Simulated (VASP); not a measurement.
# ZrSi3O8 (Cmmm) in VASP: further runs

Runs on ZrSi3O8. Level: PBE. Tasks: single point.

Program: VASP 6.6.1. These are calculated values, not measurements. Logs are shortened: lines on timing, memory, paths and dates and some standing lists are left out, and cuts for length are marked.

## 1. The cell of the first run

The structure is orthorhombic, space group Cmmm (No. 65). Conventional cell: a = 7.255 Å, b = 10.260 Å, c = 3.627 Å, α = 90.00°, β = 90.00°, γ = 90.00°. Zr (site symmetry mmm) has 8 O at 2.22 Å within 2.9 Å. Within 2.9 Å of Si (site symmetry 2/m) lie 8 O at 2.22 Å. Within 2.9 Å of Si (site symmetry mmm) lie 8 O at 2.22 Å. O (site symmetry m) has 1 Zr at 2.22 Å and 3 Si at 2.22 Å and 6 O at 2.56 Å within 2.9 Å. Within 2.9 Å of O (site symmetry m2m) lie 4 Si at 2.22 Å and 6 O at 2.56 Å. Within 2.9 Å of O (site symmetry m2m) lie 2 Si at 2.22 Å and 2 Zr at 2.22 Å and 6 O at 2.56 Å.

## 2. Single point, PBE

File INCAR:

```
  PREC = Accurate
  ENCUT = 520
  EDIFF = 1E-6
  ISMEAR = 0
  SIGMA = 0.1
  LREAL = F
  LASPH = T
  NELM = 80
  ALGO = Normal
  ISIF = 2
  LWAVE = F
  LCHARG = T
  GGA = PE
  LELF = T
  LVHAR = T
  NBANDS = 48
```

File KPOINTS:

```
regular mesh
0
Gamma
  4 4 6
```

File POSCAR:

```
ZrSi3O8
1.0
    3.6274558100     -5.1299972000      0.0000000000
    3.6274558100      5.1299972000      0.0000000000
    0.0000000000      0.0000000000      3.6274558100
Zr Si O
1 3 8
Direct
    0.5000000000      0.5000000000      0.5000000000
    0.0000000000      0.5000000000      0.0000000000
    0.0000000000      0.0000000000      0.5000000000
    0.5000000000      0.0000000000      0.0000000000
    0.8750000000      0.6250000000      0.5000000000
    0.8750000000      0.1250000000      0.0000000000
    0.3750000000      0.6250000000      0.0000000000
    0.3750000000      0.1250000000      0.5000000000
    0.6250000000      0.8750000000      0.5000000000
    0.6250000000      0.3750000000      0.0000000000
    0.1250000000      0.8750000000      0.0000000000
    0.1250000000      0.3750000000      0.5000000000
```

Potentials or basis: VASP PAW PBE potentials, release 64 (Zr_sv, Si, O).

Run with:

```sh
> cat potpaw_PBE.64/Zr_sv/POTCAR potpaw_PBE.64/Si/POTCAR potpaw_PBE.64/O/POTCAR > POTCAR
> mpirun -np 1 vasp_std > vasp.out
```

OUTCAR:

```text
PREC = Accurate
   ENCUT = 520
   EDIFF = 1E-6
   ISMEAR = 0
   LREAL = F
   LASPH = T
   NELM = 80
   ISIF = 2
   GGA = PE

 ion  position               nearest neighbor table
   1  0.500  0.500  0.500-   5 2.22   7 2.22   8 2.22   9 2.22  10 2.22  12 2.22   7 2.22  10 2.22

   2  0.000  0.500  0.000-   5 2.22   6 2.22   7 2.22  10 2.22  11 2.22  12 2.22   5 2.22  12 2.22

   3  0.000  0.000  0.500-   5 2.22   6 2.22   8 2.22   9 2.22  11 2.22  12 2.22   6 2.22  11 2.22

   4  0.500  0.000  0.000-   6 2.22   7 2.22   8 2.22   9 2.22  10 2.22  11 2.22   8 2.22   9 2.22

   5  0.875  0.625  0.500-   1 2.22   2 2.22   3 2.22   2 2.22
   6  0.875  0.125  0.000-   2 2.22   3 2.22   4 2.22   3 2.22
   7  0.375  0.625  0.000-   1 2.22   2 2.22   4 2.22   1 2.22
   8  0.375  0.125  0.500-   1 2.22   3 2.22   4 2.22   4 2.22
   9  0.625  0.875  0.500-   1 2.22   3 2.22   4 2.22   4 2.22
  10  0.625  0.375  0.000-   1 2.22   2 2.22   4 2.22   1 2.22
  11  0.125  0.875  0.000-   2 2.22   3 2.22   4 2.22   3 2.22
  12  0.125  0.375  0.500-   1 2.22   2 2.22   3 2.22   2 2.22

  LATTYP: Found a base centered orthorhombic cell.
 ALAT       =     7.2549116200
 B/A-ratio  =     1.4142135614
 C/A-ratio  =     0.5000000000

  Lattice vectors:

 A1 = (   3.6274558100,  -5.1299972000,   0.0000000000)
 A2 = (   3.6274558100,   5.1299972000,   0.0000000000)
 A3 = (   0.0000000000,   0.0000000000,   3.6274558100)

Analysis of symmetry for initial positions (statically):
=====================================================================
 Subroutine PRICEL returns:
 Original cell was already a primitive cell.

 Routine SETGRP: Setting up the symmetry group for a
 base centered orthorhombic supercell.

 Subroutine GETGRP returns: Found  8 space group operations
 (whereof  8 operations were pure point group operations)
 out of a pool of  8 trial point group operations.

The static configuration has the point symmetry D_2h.

Analysis of symmetry for dynamics (positions and initial velocities):
=====================================================================
 Subroutine PRICEL returns:
 Original cell was already a primitive cell.

 Routine SETGRP: Setting up the symmetry group for a
 base centered orthorhombic supercell.

 Subroutine GETGRP returns: Found  8 space group operations
 (whereof  8 operations were pure point group operations)
 out of a pool of  8 trial point group operations.

The dynamic configuration has the point symmetry D_2h.

 Subroutine INISYM returns: Found  8 space group operations
 (whereof  8 operations are pure point group operations),
 and found     1 'primitive' translations

----------------------------------------------------------------------------------------

                                     Primitive cell

  volume of cell :     135.0055

  direct lattice vectors                    reciprocal lattice vectors
     3.627455810 -5.129997200  0.000000000     0.137837654 -0.097465940  0.000000000
     3.627455810  5.129997200  0.000000000     0.137837654  0.097465940  0.000000000
     0.000000000  0.000000000  3.627455810     0.000000000  0.000000000  0.275675309

  length of vectors
     6.282937762  6.282937762  3.627455810     0.168815960  0.168815960  0.275675309

  position of ions in fractional coordinates (direct lattice)
     0.500000000  0.500000000  0.500000000
     0.000000000  0.500000000  0.000000000
     0.000000000  0.000000000  0.500000000
     0.500000000  0.000000000  0.000000000
     0.875000000  0.625000000  0.500000000
     0.875000000  0.125000000  0.000000000
     0.375000000  0.625000000  0.000000000
     0.375000000  0.125000000  0.500000000
     0.625000000  0.875000000  0.500000000
     0.625000000  0.375000000  0.000000000
     0.125000000  0.875000000  0.000000000
     0.125000000  0.375000000  0.500000000

  ion indices of the primitive-cell ions
   primitive index   ion index
                 1           1
                 2           2
                 3           3
                 4           4
                 5           5
                 6           6
                 7           7
                 8           8
                 9           9
                10          10
                11          11
                12          12

----------------------------------------------------------------------------------------

 KPOINTS: regular mesh

Automatic generation of k-mesh.
 Grid dimensions read from file:
 generate k-points for:    4    4    6

 Generating k-lattice:

  Cartesian coordinates                     Fractional coordinates (reciprocal lattice)
     0.034459414 -0.024366485  0.000000000     0.250000000  0.000000000  0.000000000
     0.034459414  0.024366485  0.000000000     0.000000000  0.250000000  0.000000000
     0.000000000  0.000000000  0.045945885     0.000000000  0.000000000  0.166666667

  Length of vectors
     0.042203990  0.042203990  0.045945885

  Shift w.r.t. Gamma in fractional coordinates (k-lattice)
     0.000000000  0.000000000  0.000000000

 Subroutine IBZKPT returns following result:
 ===========================================

 Found     28 irreducible k-points:

 Following reciprocal coordinates:
            Coordinates               Weight
  0.000000  0.000000  0.000000      1.000000
  0.250000  0.000000  0.000000      4.000000
  0.500000  0.000000  0.000000      2.000000
  0.250000  0.250000  0.000000      2.000000
  0.500000  0.250000  0.000000      4.000000
 -0.250000  0.250000  0.000000      2.000000
[... 16 lines left out ...]
  0.250000  0.000000  0.500000      4.000000
  0.500000  0.000000  0.500000      2.000000
 [... further k-points ...]
   k-points           NKPTS =     28   k-points in BZ     NKDIM =     28   number of bands    NBANDS=     48
   number of dos      NEDOS =    301   number of ions     NIONS =     12
   total plane-waves  NPLWV =  64512
   dimension x,y,z NGX =    48 NGY =   48 NGZ =   28
   dimension x,y,z NGXF=    96 NGYF=   96 NGZF=   56
   ions per type =               1   3   8
   NGX,Y,Z   is equivalent  to a cutoff of  12.70, 12.70, 12.83 a.u.
   NGXF,Y,Z  is equivalent  to a cutoff of  25.40, 25.40, 25.66 a.u.
 SYSTEM =  unknown system
   PREC   = accura    normal or accurate (medium, high low for compatibility)
   ISTART =      0    job   : 0-new  1-cont  2-samecut
   ICHARG =      2    charge: 1-file 2-atom 10-const
   ISPIN  =      1    spin polarized calculation?
   LNONCOLLINEAR =      F non collinear calculations
   LSORBIT =      F    spin-orbit coupling
   LASPH  =      T    aspherical Exc in radial PAW
   ENCUT  =  520.0 eV  38.22 Ry    6.18 a.u.  11.68 11.68  6.74*2*pi/ulx,y,z
   NELM   =     80;   NELMIN=  2; NELMDL= -5     # of ELM steps
   EDIFF  = 0.1E-05   stopping-criterion for ELM
   LREAL  =      F    real-space projection
   EDIFFG = 0.1E-04   stopping-criterion for IOM
   NSW    =      0    number of steps for IOM
   IBRION =     -1    ionic relax: 0-MD 1-quasi-New 2-CG
   NFREE  =      0    steps in history (QN), initial steepest desc. (CG)
   ISIF   =      2    stress and relaxation
   ISYM   =      2    0-nonsym 1-usesym 2-fastsym
   POTIM  = 0.5000    time-step for ionic-motion
   TEBEG  =    0.0;   TEEND  =   0.0 temperature during run
   PSTRESS=    0.0 pullay stress
   NELECT =      72.0000    total number of electrons
   NUPDOWN=      -1.0000    fix difference up-down
   EMIN   =  10.00;   EMAX   =-10.00  energy-range for DOS
   EFERMI =   0.00;   METHOD = LEGACY
   ISMEAR =     0;   SIGMA  =   0.10  broadening in eV -4-tet -1-fermi 0-gaus
   EFERMI_NEDOS =   21; number of points for ismear=-14 and -15
   IALGO  =     38    algorithm
   IMIX   =      4    mixing-type and parameters
     AMIX     =   0.40;   BMIX     =  1.00
     AMIX_MAG =   1.60;   BMIX_MAG =  1.00
  volume/ion in A,a.u.               =      11.25        75.92
  Fermi-wavevector in a.u.,A,eV,Ry     =   1.327604  2.508808 23.980707  1.762532
  Thomas-Fermi vector in A             =   2.456904
   LORBIT       =      0    0 simple, 1 ext, 2 COOP (PROOUT), +10 PAW based schemes
   GGA     = PE    functional components
   LHFCALC =     F    Hartree Fock is set to
   AEXX    =    0.0000 exact exchange contribution
   IVDW    =     0    specifies the selected vdW correction
   LEPSILON=     F    determine dielectric tensor
   LRPA    =     F    only Hartree local field effects (RPA)
 non-spin polarized calculation
 Gauss-broadening in eV      SIGMA  =   0.10
  energy-cutoff  :      520.00
  volume of cell :      135.01
 maximum number of plane-waves:      3692
 NGX is ok and might be reduce to    48
   NGX = 23   NGY = 23   NGZ = 13

 number of electron      72.0000001 magnetization

 Free energy of the ion-electron system (eV)
  ---------------------------------------------------
  ext. energy  EPLUGINS =         0.00000000
  ---------------------------------------------------
  free energy    TOTEN  =       -82.94226342 eV

  energy without entropy =      -82.94030399  energy(sigma->0) =      -82.94128371

 E-fermi :   5.2018     XC(G=0): -10.8661

 val. band max:        5.1950861002   @ k =   0.5000   0.5000   0.5000
 cond. band min:       5.5678243781   @ k =   0.5000   0.5000   0.5000
 fundamental gap:      0.3727382780
 Fermi energy:         5.2018217034

 k-point     1 :       0.0000    0.0000    0.0000
  band No.  band energies     occupation
      1     -43.2648      2.00000
      2     -21.3917      2.00000
      3     -21.3819      2.00000
      4     -21.2093      2.00000
      5     -13.7482      2.00000
      6     -12.2690      2.00000
[... 40 lines left out ...]
     47      12.2477      0.00000
     48      12.2689      0.00000
[... 1171 lines left out ...]
     47      11.9723      0.00000
     48      12.1655      0.00000

 [... further k-points ...]

------------------------ aborting loop because EDIFF is reached ----------------------------------------

  FORCE on cell =-STRESS in cart. coord.  units (eV):
  Direction    XX          YY          ZZ          XY          YZ          ZX
  --------------------------------------------------------------------------------------
  -------------------------------------------------------------------------------------
  Total      -24.9547303    -26.2427696    -26.4535107     -0.0000000      0.0000000      0.0000000
  in kB     -296.1502324   -311.4360380   -313.9370075     -0.0000000      0.0000000      0.0000000
  external PRESSURE =    -307.1744260 kB  Pullay stress =       0.0000000 kB

 VOLUME and BASIS-vectors are now :
 -----------------------------------------------------------------------------
  energy-cutoff  :      520.00
  volume of cell :      135.01
      direct lattice vectors                 reciprocal lattice vectors
     3.627455810 -5.129997200  0.000000000     0.137837654 -0.097465940  0.000000000
     3.627455810  5.129997200  0.000000000     0.137837654  0.097465940  0.000000000
     0.000000000  0.000000000  3.627455810     0.000000000  0.000000000  0.275675309

 POSITION                                       TOTAL-FORCE (eV/Angst)
 -----------------------------------------------------------------------------------
      3.62746      0.00000      1.81373        -0.000000      0.000000      0.000000
      1.81373      2.56500      0.00000        -0.000000      0.000000      0.000000
      0.00000      0.00000      1.81373        -0.000000      0.000000      0.000000
      1.81373     -2.56500      0.00000        -0.000000      0.000000      0.000000
      5.44118     -1.28250      1.81373         1.251184     -0.789447     -0.000000
      3.62746     -3.84750      0.00000        -0.000000     -0.005887      0.000000
      3.62746      1.28250      0.00000        -0.000000      1.466524     -0.000000
      1.81373     -1.28250      1.81373        -1.251184     -0.789447      0.000000
      5.44118      1.28250      1.81373         1.251184      0.789447     -0.000000
      3.62746     -1.28250      0.00000        -0.000000     -1.466524      0.000000
      3.62746      3.84750      0.00000        -0.000000      0.005887     -0.000000
      1.81373      1.28250      1.81373        -1.251184      0.789447      0.000000
 -----------------------------------------------------------------------------------
    total drift:                                0.000000     -0.000000     -0.000000

  FREE ENERGIE OF THE ION-ELECTRON SYSTEM (eV)
  ---------------------------------------------------
  free  energy   TOTEN  =       -82.9422634200 eV

  energy  without entropy=      -82.9403039931  energy(sigma->0) =      -82.94128371
```

It took 3.2 min on 1 thread of Intel Xeon Platinum 8488C (Sapphire Rapids), shared host; peak memory 0.33 GiB.

What came out:

```yaml
Free_energy: -82.9423 eV
Pressure: -30.7 GPa
Largest_force: 1.479 eV/Å
Band_gap_on_the_k_mesh: zero (bands 36 and 37 overlap by 0.06 eV)
```

Forces on the atoms (eV/Å):
```
Zr   0.000  0.000  0.000
Si   0.000  0.000  0.000
Si   0.000  0.000  0.000
Si   0.000  0.000  0.000
O    1.251 -0.789  0.000
O    0.000 -0.006  0.000
O    0.000  1.467  0.000
O   -1.251 -0.789  0.000
O    1.251  0.789  0.000
O    0.000 -1.467  0.000
O    0.000  0.006  0.000
O   -1.251  0.789  0.000
```

Stress tensor (GPa, compression positive):
```
-29.62   0.00   0.00
  0.00 -31.14   0.00
  0.00   0.00 -31.39
```

Caveat: the cell stands under tension; forces of over 1 eV/Å act on the atoms, so gaps and moduli don't describe the material at rest.

[end of part 1 of 2]

The gap in the log of VASP goes by the Fermi energy; the results here count the filled bands.